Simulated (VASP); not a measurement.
# ZnO (P4_2/mnm) in VASP: notebook

Runs on ZnO. Level: PBE. Tasks: relaxation of shape and atoms at fixed volume.

All numbers are computed with VASP 6.6.1; they aren't measurements. Logs are shortened: lines on timing, memory, paths and dates and some standing lists are left out, and cuts for length are marked.

## 1. The cell of the first run

It takes space group P4_2/mnm (No. 136, tetragonal). The conventional cell has a = 5.734 Å, b = 5.734 Å, c = 3.325 Å, α = 90.00°, β = 90.00°, γ = 90.00°. Within 2.7 Å of Zn (site symmetry m2m) lie 4 O at 2.00 to 2.08 Å. O (site symmetry m2m) has 4 Zn at 2.00 to 2.08 Å within 2.7 Å.

## 2. Relaxation of shape and atoms at fixed volume, PBE (13.67 Å³/atom)

Contents of INCAR:

```
SYSTEM = ZnO
PREC = Accurate
ENCUT = 600
EDIFF = 1E-7
ISMEAR = 0
SIGMA = 0.02
LREAL = .False.
LASPH = .True.
NELM = 100
ALGO = Normal
ISIF = 4
LWAVE = .False.
LCHARG = .False.
GGA = PE
IBRION = 2
NSW = 50
EDIFFG = -0.01
```

Contents of KPOINTS:

```
Automatic mesh
0
Gamma
  6 6 8
  0 0 0
```

Contents of POSCAR:

```
ZnO
1.0
    5.7340937850      0.0000000000      0.0000000000
    0.0000000000      5.7340937850      0.0000000000
    0.0000000000      0.0000000000      3.3250574524
Zn O
4 4
Direct
    0.1810282078      0.1810282078      0.5000000000
    0.8189717922      0.8189717922      0.5000000000
    0.6810282078      0.3189717922      0.0000000000
    0.3189717922      0.6810282078      0.0000000000
    0.8189945007      0.1810054993      0.5000000000
    0.1810054993      0.8189945007      0.5000000000
    0.6810054993      0.6810054993      0.0000000000
    0.3189945007      0.3189945007      0.0000000000
```

Potentials or basis: VASP PAW PBE potentials, release 64 (Zn, O).

Launch:

```
> cat potpaw_PBE.64/Zn/POTCAR potpaw_PBE.64/O/POTCAR > POTCAR
> mpirun -np 1 vasp_std > vasp.out
```

OUTCAR:

```text
SYSTEM = ZnO
   PREC = Accurate
   ENCUT = 600
   EDIFF = 1E-7
   ISMEAR = 0
   LREAL = .False.
   LASPH = .True.
   NELM = 100
   ISIF = 4
   GGA = PE
   IBRION = 2
   NSW = 50
   EDIFFG = -0.01

 ion  position               nearest neighbor table
   1  0.181  0.181  0.500-   8 2.00   8 2.00   5 2.08   6 2.08   2 2.94
   2  0.819  0.819  0.500-   7 2.00   7 2.00   5 2.08   6 2.08   1 2.94
   3  0.681  0.319  0.000-   5 2.00   5 2.00   8 2.08   7 2.08   4 2.94
   4  0.319  0.681  0.000-   6 2.00   6 2.00   8 2.08   7 2.08   3 2.94
   5  0.819  0.181  0.500-   3 2.00   3 2.00   1 2.08   2 2.08
   6  0.181  0.819  0.500-   4 2.00   4 2.00   1 2.08   2 2.08
   7  0.681  0.681  0.000-   2 2.00   2 2.00   4 2.08   3 2.08
   8  0.319  0.319  0.000-   1 2.00   1 2.00   4 2.08   3 2.08

  LATTYP: Found a simple tetragonal cell.
 ALAT       =     5.7340937850
 C/A-ratio  =     0.5798749684

  Lattice vectors:

 A1 = (   5.7340937850,   0.0000000000,   0.0000000000)
 A2 = (   0.0000000000,   5.7340937850,   0.0000000000)
 A3 = (   0.0000000000,   0.0000000000,   3.3250574524)

Analysis of symmetry for initial positions (statically):
=====================================================================
 Subroutine PRICEL returns:
 Original cell was already a primitive cell.

 Routine SETGRP: Setting up the symmetry group for a
 simple tetragonal supercell.

 Subroutine GETGRP returns: Found 16 space group operations
 (whereof  8 operations were pure point group operations)
 out of a pool of 16 trial point group operations.

The static configuration has the point symmetry D_2h.
 The point group associated with its full space group is D_4h.

Analysis of symmetry for dynamics (positions and initial velocities):
=====================================================================
 Subroutine PRICEL returns:
 Original cell was already a primitive cell.

 Routine SETGRP: Setting up the symmetry group for a
 simple tetragonal supercell.

 Subroutine GETGRP returns: Found 16 space group operations
 (whereof  8 operations were pure point group operations)
 out of a pool of 16 trial point group operations.

The dynamic configuration has the point symmetry D_2h.
 The point group associated with its full space group is D_4h.

 Subroutine INISYM returns: Found 16 space group operations
 (whereof  8 operations are pure point group operations),
 and found     1 'primitive' translations

[... 113 lines left out ...]
   ISYM   =      2    0-nonsym 1-usesym 2-fastsym
   POTIM  = 0.5000    time-step for ionic-motion
   TEBEG  =    0.0;   TEEND  =   0.0 temperature during run
   PSTRESS=    0.0 pullay stress
   NELECT =      72.0000    total number of electrons
   NUPDOWN=      -1.0000    fix difference up-down
   EMIN   =  10.00;   EMAX   =-10.00  energy-range for DOS
   EFERMI =   0.00;   METHOD = LEGACY
   ISMEAR =     0;   SIGMA  =   0.02  broadening in eV -4-tet -1-fermi 0-gaus
   EFERMI_NEDOS =   21; number of points for ismear=-14 and -15
   IALGO  =     38    algorithm
   IMIX   =      4    mixing-type and parameters
     AMIX     =   0.40;   BMIX     =  1.00
     AMIX_MAG =   1.60;   BMIX_MAG =  1.00
  volume/ion in A,a.u.               =      13.67        92.22
  Fermi-wavevector in a.u.,A,eV,Ry     =   1.424326  2.691586 27.602203  2.028705
  Thomas-Fermi vector in A             =   2.544829
   LORBIT       =      0    0 simple, 1 ext, 2 COOP (PROOUT), +10 PAW based schemes
   GGA     = PE    functional components
   LHFCALC =     F    Hartree Fock is set to
   AEXX    =    0.0000 exact exchange contribution
   IVDW    =     0    specifies the selected vdW correction
   LEPSILON=     F    determine dielectric tensor
   LRPA    =     F    only Hartree local field effects (RPA)
 conjugate gradient relaxation of ions
 non-spin polarized calculation
 Gauss-broadening in eV      SIGMA  =   0.02
  energy-cutoff  :      600.00
  volume of cell :      109.33
 maximum number of plane-waves:      3677
 NGX is ok and might be reduce to    48

--------------------------------------- Ionic step        1  -------------------------------------------

 number of electron      72.0000026 magnetization

 Free energy of the ion-electron system (eV)
  ---------------------------------------------------
  ext. energy  EPLUGINS =         0.00000000
  ---------------------------------------------------
  free energy    TOTEN  =       -35.45543607 eV

  energy without entropy =      -35.45543607  energy(sigma->0) =      -35.45543607

------------------------ aborting loop because EDIFF is reached ----------------------------------------

  FORCE on cell =-STRESS in cart. coord.  units (eV):
  Direction    XX          YY          ZZ          XY          YZ          ZX
  --------------------------------------------------------------------------------------
  -------------------------------------------------------------------------------------
  Total       -3.7893176     -3.7893176     -3.9382247     -0.0000000      0.0000000      0.0000000
  in kB      -55.5319402    -55.5319402    -57.7141548     -0.0000000      0.0000000      0.0000000
  external PRESSURE =     -56.2593451 kB  Pullay stress =       0.0000000 kB
[... 113 lines left out ...]
--------------------------------------- Ionic step        4  -------------------------------------------

 number of electron      72.0000040 magnetization

 Free energy of the ion-electron system (eV)
  ---------------------------------------------------
  ext. energy  EPLUGINS =         0.00000000
  ---------------------------------------------------
  free energy    TOTEN  =       -35.45615171 eV

  energy without entropy =      -35.45615171  energy(sigma->0) =      -35.45615171

 E-fermi :   0.3566     XC(G=0): -10.1137

 val. band max:        0.2174994628   @ k =   0.0000   0.0000   0.0000
 cond. band min:       0.8800743772   @ k =   0.0000   0.0000   0.0000
 fundamental gap:      0.6625749144
 Fermi energy:         0.3565771027

 k-point     1 :       0.0000    0.0000    0.0000
  band No.  band energies     occupation
      1     -17.2186      2.00000
      2     -16.6385      2.00000
      3     -16.6385      2.00000
      4     -16.5803      2.00000
      5      -5.5366      2.00000
      6      -5.4262      2.00000
[... 1093 lines left out ...]
     42       7.8903      0.00000
     43       8.9306      0.00000

 [... further k-points ...]

------------------------ aborting loop because EDIFF is reached ----------------------------------------

  FORCE on cell =-STRESS in cart. coord.  units (eV):
  Direction    XX          YY          ZZ          XY          YZ          ZX
  --------------------------------------------------------------------------------------
  -------------------------------------------------------------------------------------
  Total       -3.7973713     -3.7973713     -3.7751327     -0.0000000      0.0000000      0.0000000
  in kB      -55.6499662    -55.6499662    -55.3240624     -0.0000000      0.0000000      0.0000000
  external PRESSURE =     -55.5413316 kB  Pullay stress =       0.0000000 kB
[... 23 lines left out ...]
  FREE ENERGIE OF THE ION-ELECTRON SYSTEM (eV)
  ---------------------------------------------------
  free  energy   TOTEN  =       -35.4561517052 eV

  energy  without entropy=      -35.4561517052  energy(sigma->0) =      -35.45615171

 reached required accuracy - stopping structural energy minimisation
```

OSZICAR:

```text
N       E                     dE             d eps       ncg     rms          rms(c)
DAV:   1     0.781880313290E+03    0.78188E+03   -0.38472E+04  4308   0.256E+03
DAV:   2     0.862792585967E+02   -0.69560E+03   -0.67010E+03  4452   0.569E+02
DAV:   3    -0.348251755451E+02   -0.12110E+03   -0.11827E+03  4550   0.213E+02
[... 36 lines left out ...]
DAV:   3    -0.354561291760E+02    0.62634E-03   -0.66839E-04  6136   0.332E-01    0.133E-02
DAV:   4    -0.354561524321E+02   -0.23256E-04   -0.25970E-04  4555   0.123E-01    0.114E-02
DAV:   5    -0.354561514660E+02    0.96604E-06   -0.39146E-06  5037   0.165E-02    0.507E-03
DAV:   6    -0.354561516724E+02   -0.20636E-06   -0.17351E-06  5386   0.134E-02    0.129E-03
DAV:   7    -0.354561517052E+02   -0.32800E-07   -0.36624E-07  3969   0.484E-03
   4 F= -.35456152E+02 E0= -.35456152E+02  d E =-.134194E-03
```

CONTCAR:

```text
ZnO
   1.00000000000000
     5.7444240888866416   -0.0000000000000000    0.0000000000000000
    -0.0000000000000000    5.7444240888866416    0.0000000000000000
     0.0000000000000000    0.0000000000000000    3.3131091810663538
  Zn              O
     4     4
Direct
     0.1805844370811182    0.1805844370811182    0.5000000000000000
     0.8194155629188818    0.8194155629188818    0.5000000000000000
     0.6805844370811182    0.3194155629188818    0.0000000000000000
     0.3194155629188818    0.6805844370811182    0.0000000000000000
     0.8196492215472404    0.1803507784527597    0.5000000000000000
     0.1803507784527597    0.8196492215472404    0.5000000000000000
     0.6803507784527596    0.6803507784527596    1.0000000000000000
     0.3196492215472403    0.3196492215472403    0.0000000000000000

  0.00000000E+00  0.00000000E+00  0.00000000E+00
  0.00000000E+00  0.00000000E+00  0.00000000E+00
  0.00000000E+00  0.00000000E+00  0.00000000E+00
  0.00000000E+00  0.00000000E+00  0.00000000E+00
  0.00000000E+00  0.00000000E+00  0.00000000E+00
  0.00000000E+00  0.00000000E+00  0.00000000E+00
  0.00000000E+00  0.00000000E+00  0.00000000E+00
  0.00000000E+00  0.00000000E+00  0.00000000E+00
```

Run time: 5.4 min. Hardware: 1 thread of Intel Xeon 6975P-C (Granite Rapids), shared host; peak memory 0.38 GiB.

Results:

* Free energy: -35.4562 eV
* Energy gained by relaxing: 0.1 meV/atom
* Ionic steps: 4
* Pressure after relaxing: -5.6 GPa
* Band gap on the k mesh: 0.66 eV

Forces in eV/Å, atoms in the order of the input:
```
Zn   0.001  0.001  0.000
Zn  -0.001 -0.001  0.000
Zn   0.001 -0.001  0.000
Zn  -0.001  0.001  0.000
O    0.001 -0.001  0.000
O   -0.001  0.001  0.000
O   -0.001 -0.001  0.000
O    0.001  0.001  0.000
```

The path:
| step | energy change (eV) | largest force (eV/Å) | pressure (GPa) | volume (Å³) |
| --- | --- | --- | --- | --- |
| 1 | 0.0000 | 0.0295 | -5.63 | 109.33 |
| 2 | -0.0003 | 0.0174 | -5.62 | 109.33 |
| 3 | -0.0006 | 0.0147 | -5.59 | 109.33 |
| 4 | -0.0007 | 0.0021 | -5.55 | 109.33 |

Final structure:
```xyz
8
Lattice="5.7444 0.0000 0.0000 0.0000 5.7444 0.0000 0.0000 0.0000 3.3131" Properties=species:S:1:pos:R:3 pbc="T T T"
Zn    1.0374    1.0374    1.6566
Zn    4.7071    4.7071    1.6566
Zn    3.9096    1.8349    0.0000
Zn    1.8349    3.9096    0.0000
O     4.7084    1.0360    1.6566
O     1.0360    4.7084    1.6566
O     3.9082    3.9082    3.3131
O     1.8362    1.8362    0.0000
```

Levels at points of the mesh, in eV from the valence-band top:
| k point | band 32 | band 33 | band 34 | band 35 | band 36 | band 37 | band 38 | band 39 | band 40 | band 41 |
| --- | --- | --- | --- | --- | --- | --- | --- | --- | --- | --- |
| (0.00, 0.00, 0.00) | -0.73 | -0.38 | -0.19 | -0.19 | 0.00 | 0.66 | 4.89 | 4.89 | 6.90 | 7.08 |
| (0.50, 0.00, 0.00) | -1.33 | -0.49 | -0.49 | -0.35 | -0.35 | 2.99 | 2.99 | 5.84 | 5.84 | 7.73 |
| (0.50, 0.50, 0.00) | -0.94 | -0.74 | -0.74 | -0.73 | -0.73 | 3.98 | 3.98 | 4.50 | 4.50 | 8.00 |
| (0.00, 0.00, 0.50) | -1.56 | -1.55 | -1.55 | -1.21 | -1.21 | 5.52 | 5.52 | 7.61 | 7.61 | 7.71 |
| (0.50, 0.00, 0.50) | -1.67 | -1.36 | -1.36 | -0.93 | -0.93 | 5.58 | 5.58 | 6.67 | 6.67 | 7.34 |
| (0.50, 0.50, 0.50) | -1.26 | -1.23 | -1.23 | -1.16 | -1.16 | 5.55 | 5.55 | 5.56 | 5.56 | 7.39 |

Caveat: semilocal functionals underestimate gaps, and a narrow one can read as zero.

(Continued in part 2 of 2.)
